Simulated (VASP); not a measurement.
# BP (Fm-3m) in VASP: further runs, part 2 of 2

VASP 6.6.1.

## (5) Single point, PBE-based global hybrid with 35 % exact exchange

Input file POSCAR:

```
BP
1.0
    0.0000000000      2.1554244777      2.1554244777
    2.1554244777      0.0000000000      2.1554244777
    2.1554244777      2.1554244777      0.0000000000
B P
1 1
Direct
    0.0000000000      0.0000000000      0.0000000000
    0.5000000000      0.5000000000      0.5000000000
```

Input file INCAR.step1:

```
SYSTEM = BP
  PREC = Accurate
  ENCUT = 420
  EDIFF = 1E-5
  ISMEAR = -1
  SIGMA = 0.02
  LREAL = .False.
  LASPH = .True.
  NELM = 120
  ALGO = Normal
  ISIF = 2
  LWAVE = .True.
  LCHARG = .False.
  NBANDS = 11
  GGA = PE
  GGA_COMPAT = .False.
```

Input file INCAR.step2:

```
SYSTEM = BP
  PREC = Accurate
  ENCUT = 420
  EDIFF = 1E-6
  ISMEAR = -1
  SIGMA = 0.02
  LREAL = .False.
  LASPH = .True.
  NELM = 120
  ALGO = Normal
  ISIF = 2
  LWAVE = .False.
  LCHARG = .False.
  GGA = PE
  LHFCALC = .True.
  AEXX = 0.35
  PRECFOCK = Normal
  NBANDS = 11
  ISTART = 1
  GGA_COMPAT = .False.
```

Input file KPOINTS:

```
Automatic mesh
0
Gamma
  4 4 4
  0 0 0
```

Potentials or basis: VASP PAW PBE potentials, release 64 (B, P).

On the command line:

```
$ cat potpaw_PBE.64/B/POTCAR potpaw_PBE.64/P/POTCAR > POTCAR
$ cp INCAR.step1 INCAR
$ mpirun -np 1 vasp_std > vasp.out
$ cp INCAR.step2 INCAR
$ mpirun -np 1 vasp_std > vasp.out
```

OUTCAR:

```text
SYSTEM = BP
   PREC = Accurate
   ENCUT = 420
   EDIFF = 1E-6
   ISMEAR = -1
   LREAL = .False.
   LASPH = .True.
   NELM = 120
   ISIF = 2
   GGA = PE
   LHFCALC = .True.
   AEXX = 0.35
   PRECFOCK = Normal
   ISTART = 1

 ion  position               nearest neighbor table
   1  0.000  0.000  0.000-   2 2.16   2 2.16   2 2.16   2 2.16   2 2.16   2 2.16
   2  0.500  0.500  0.500-   1 2.16   1 2.16   1 2.16   1 2.16   1 2.16   1 2.16

  LATTYP: Found a face centered cubic cell.
 ALAT       =     4.3108489554

  Lattice vectors:

 A1 = (   0.0000000000,   2.1554244777,   2.1554244777)
 A2 = (   2.1554244777,   0.0000000000,   2.1554244777)
 A3 = (   2.1554244777,   2.1554244777,   0.0000000000)

Analysis of symmetry for initial positions (statically):
=====================================================================
 Subroutine PRICEL returns:
 Original cell was already a primitive cell.

 Routine SETGRP: Setting up the symmetry group for a
 face centered cubic supercell.

 Subroutine GETGRP returns: Found 48 space group operations
 (whereof 48 operations were pure point group operations)
 out of a pool of 48 trial point group operations.

The static configuration has the point symmetry O_h .

Analysis of symmetry for dynamics (positions and initial velocities):
=====================================================================
 Subroutine PRICEL returns:
 Original cell was already a primitive cell.

 Routine SETGRP: Setting up the symmetry group for a
 face centered cubic supercell.

 Subroutine GETGRP returns: Found 48 space group operations
 (whereof 48 operations were pure point group operations)
 out of a pool of 48 trial point group operations.

The dynamic configuration has the point symmetry O_h .

 Subroutine INISYM returns: Found 48 space group operations
 (whereof 48 operations are pure point group operations),
 and found     1 'primitive' translations

----------------------------------------------------------------------------------------

[... 109 lines left out ...]
   HFSCREENC=   0.0000 screening length for correlation (either q_TF or 0.3 A-1)
   ENCUTFOCK=  -1.0 apply spherical cutoff to Coloumb kernel
   IVDW    =     0    specifies the selected vdW correction
   LEPSILON=     F    determine dielectric tensor
   LRPA    =     F    only Hartree local field effects (RPA)
 non-spin polarized calculation
  energy-cutoff  :      420.00
  volume of cell :       20.03
 maximum number of plane-waves:       399
  NGX = 16; NGY = 16; NGZ = 16

 number of electron       7.9999999 magnetization

 Free energy of the ion-electron system (eV)
  ---------------------------------------------------
  ext. energy  EPLUGINS =         0.00000000
  ---------------------------------------------------
  free energy    TOTEN  =       -13.85294249 eV

  energy without entropy =      -13.85294249  energy(sigma->0) =      -13.85294249

 E-fermi :   9.3476     XC(G=0):  -8.3846

 val. band max:        8.8417670662   @ k =   0.2500   0.0000   0.0000
 cond. band min:      10.1027832730   @ k =   0.0000   0.0000   0.0000
 fundamental gap:      1.2610162067
 Fermi energy:         9.3476487518

 k-point     1 :       0.0000    0.0000    0.0000
  band No.  band energies     occupation
      1     -10.7855      2.00000
      2       8.7598      2.00000
      3       8.7631      2.00000
      4      10.1028      0.00000
      5      18.2047      0.00000
      6      19.1319      0.00000
      7      19.1326      0.00000
      8      19.1339      0.00000
      9      20.5025      0.00000
     10      20.5048      0.00000
     11      20.5087      0.00000
[... 85 lines left out ...]
 k-point     8 :      -0.2500    0.5000    0.2500
  band No.  band energies     occupation
      1      -2.5548      2.00000
      2       0.1078      2.00000
      3       0.3791      2.00000
      4       0.3797      2.00000
      5      14.7639      0.00000
      6      15.8978      0.00000
      7      20.7964      0.00000
      8      20.7977      0.00000
      9      25.6391      0.00000
     10      25.6422      0.00000
     11      31.9695      0.00000

------------------------ aborting loop because EDIFF is reached ----------------------------------------

  FORCE on cell =-STRESS in cart. coord.  units (eV):
  Direction    XX          YY          ZZ          XY          YZ          ZX
  --------------------------------------------------------------------------------------
  -------------------------------------------------------------------------------------
  Total       -0.7538702     -0.7538702     -0.7538702     -0.0000000      0.0000000     -0.0000000
  in kB      -60.3085323    -60.3085323    -60.3085323     -0.0000000      0.0000000     -0.0000000
  external PRESSURE =     -60.3085323 kB  Pullay stress =       0.0000000 kB

 VOLUME and BASIS-vectors are now :
 -----------------------------------------------------------------------------
  energy-cutoff  :      420.00
  volume of cell :       20.03
      direct lattice vectors                 reciprocal lattice vectors
     0.000000000  2.155424478  2.155424478    -0.231972869  0.231972869  0.231972869
     2.155424478  0.000000000  2.155424478     0.231972869 -0.231972869  0.231972869
     2.155424478  2.155424478  0.000000000     0.231972869  0.231972869 -0.231972869

 POSITION                                       TOTAL-FORCE (eV/Angst)
 -----------------------------------------------------------------------------------
      0.00000      0.00000      0.00000         0.000000      0.000000      0.000000
      2.15542      2.15542      2.15542        -0.000000     -0.000000     -0.000000
 -----------------------------------------------------------------------------------
    total drift:                               -0.000000     -0.000000     -0.000000

  FREE ENERGIE OF THE ION-ELECTRON SYSTEM (eV)
  ---------------------------------------------------
  free  energy   TOTEN  =       -13.8529424945 eV

  energy  without entropy=      -13.8529424945  energy(sigma->0) =      -13.85294249
```

OUTCAR.step1:

```text
SYSTEM = BP
   PREC = Accurate
   ENCUT = 420
   EDIFF = 1E-5
   ISMEAR = -1
   LREAL = .False.
[... 314 lines left out ...]
      0.00000      0.00000      0.00000         0.000000      0.000000      0.000000
      2.15542      2.15542      2.15542        -0.000000     -0.000000     -0.000000
 -----------------------------------------------------------------------------------
    total drift:                                0.000000      0.000000      0.000000

  FREE ENERGIE OF THE ION-ELECTRON SYSTEM (eV)
  ---------------------------------------------------
  free  energy   TOTEN  =       -10.3246137054 eV

  energy  without entropy=      -10.3103202206  energy(sigma->0) =      -10.31746696
```

OSZICAR.step1:

```text
N       E                     dE             d eps       ncg     rms          rms(c)
DAV:   1     0.556115540763E+01    0.55612E+01   -0.40271E+03   176   0.586E+02
DAV:   2    -0.101975521108E+02   -0.15759E+02   -0.15310E+02   255   0.906E+01
DAV:   3    -0.105408213677E+02   -0.34327E+00   -0.33019E+00   215   0.111E+01
DAV:   4    -0.105418569727E+02   -0.10356E-02   -0.10348E-02   208   0.734E-01
DAV:   5    -0.105418610159E+02   -0.40432E-05   -0.40439E-05   200   0.410E-02    0.624E+00
DAV:   6    -0.103285246446E+02    0.21334E+00   -0.72276E-01   201   0.335E+00    0.336E+00
DAV:   7    -0.103236825153E+02    0.48421E-02   -0.65470E-02   211   0.134E+00    0.125E+00
DAV:   8    -0.103244598672E+02   -0.77735E-03   -0.25047E-03   188   0.314E-01    0.148E-01
DAV:   9    -0.103245996449E+02   -0.13978E-03   -0.12370E-04   203   0.833E-02    0.492E-02
DAV:  10    -0.103246138475E+02   -0.14203E-04   -0.15828E-05   179   0.290E-02    0.153E-02
DAV:  11    -0.103246137054E+02    0.14213E-06   -0.16646E-06    97   0.636E-03
   1 F= -.10324614E+02 E0= -.10317467E+02  d E =-.142935E-01
```

Wall time 78 s (1 thread of Intel Xeon 8259CL, shared host); peak memory 0.12 GiB.

Results:

```
Free energy            : -13.8529 eV
Pressure               : -6.0 GPa
Band gap on the k mesh : zero (bands 4 and 5 overlap by 5.09 eV)
```

Caveat: the k points lie up to 0.63 Å⁻¹ apart, too coarse for converged energies and pressures of a metal; the structure was generated, so it needn't be the stable form of BP; the PAW data sets were made with another functional, which shifts forces and pressure a little.

## (6) Single point, PBE-based global hybrid with 30 % exact exchange

POSCAR is that of step 5.

Input file INCAR.step1:

```
SYSTEM = BP
PREC = Accurate
ENCUT = 420
EDIFF = 1E-5
ISMEAR = -1
SIGMA = 0.02
LREAL = .FALSE.
LASPH = .TRUE.
NELM = 120
ALGO = Normal
ISIF = 2
LWAVE = .TRUE.
NBANDS = 11
GGA = PE
GGA_COMPAT = .FALSE.
```

Input file INCAR.step2:

```
SYSTEM = BP
PREC = Accurate
ENCUT = 420
EDIFF = 1E-6
ISMEAR = -1
SIGMA = 0.02
LREAL = .FALSE.
LASPH = .TRUE.
NELM = 120
ALGO = Normal
ISIF = 2
LWAVE = .FALSE.
LCHARG = .TRUE.
GGA = PE
LHFCALC = .TRUE.
AEXX = 0.3
PRECFOCK = Normal
LELF = .TRUE.
LVHAR = .TRUE.
NBANDS = 11
ISTART = 1
GGA_COMPAT = .FALSE.
```

Input file KPOINTS:

```
Automatic mesh
0
G
  4 4 4
  0 0 0
```

Potentials or basis: VASP PAW PBE potentials, release 64 (B, P).

On the command line:

```
$ cat potpaw_PBE.64/B/POTCAR potpaw_PBE.64/P/POTCAR > POTCAR
$ cp INCAR.step1 INCAR
$ mpirun -np 1 vasp_std > vasp.out
$ cp INCAR.step2 INCAR
$ mpirun -np 1 vasp_std > vasp.out
```

It took 82 s on 1 thread of Intel Xeon 8259CL, shared host; peak memory 0.12 GiB.

The run converged. Its results:

```yaml
Free_energy: -13.3416 eV
Pressure: -5.1 GPa
Band_gap_on_the_k_mesh: zero (bands 4 and 5 overlap by 4.85 eV)
```

Levels at points of the mesh, in eV from the Fermi level:
```csv
k point,band 1,band 2,band 3,band 4,band 5,band 6,band 7,band 8
"(0.00, 0.00, 0.00)",-19.72,-0.54,-0.53,0.61,8.50,9.48,9.48,9.48
"(0.50, 0.00, 0.00)",-14.64,-12.67,1.58,1.59,2.08,2.09,6.84,8.92
"(0.50, 0.50, 0.00)",-12.55,-10.74,-5.33,-5.31,-3.27,3.88,14.59,14.59
```

Caveat: the k points lie up to 0.63 Å⁻¹ apart, too coarse for converged energies and pressures of a metal; the structure was generated, so it needn't be the stable form of BP; the PAW data sets were made with another functional, which shifts forces and pressure a little.

## (7) The runs side by side

```tsv
level	k mesh	cutoff (eV)	grid for exact exchange (PRECFOCK)	share of exact exchange	screening parameter	gap on the mesh (eV)	pressure (GPa)
PBE	8 × 8 × 8	500	-	-	-	none	-0.4
PBE	8 × 8 × 8, shifted	500	-	-	-	none	1.6
PBE-based screened hybrid with 5 % exact exchange	4 × 4 × 4	420	Normal	0.05	0.5 1/Å	none	1.7
PBE-based global hybrid with 35 % exact exchange	4 × 4 × 4	420	Normal	0.35	-	none	-6.0
PBE-based global hybrid with 30 % exact exchange	4 × 4 × 4	420	Normal	0.3	-	none	-5.1
```

Alike in all rows: task single point; potentials or basis VASP PAW PBE potentials, release 64 (B, P); no spin polarisation; cell as given; smearing fermi-dirac 0.02 eV.

Caveats: some runs use coarse meshes; the structure was generated, so it needn't be the stable form of BP; the PAW data sets were made with another functional, which shifts forces and pressure a little (at least some runs).

Total energies depend on the potentials used, so only differences within one code and one set of settings carry meaning.

The gap in the log of VASP goes by the Fermi energy; the results here count the filled bands.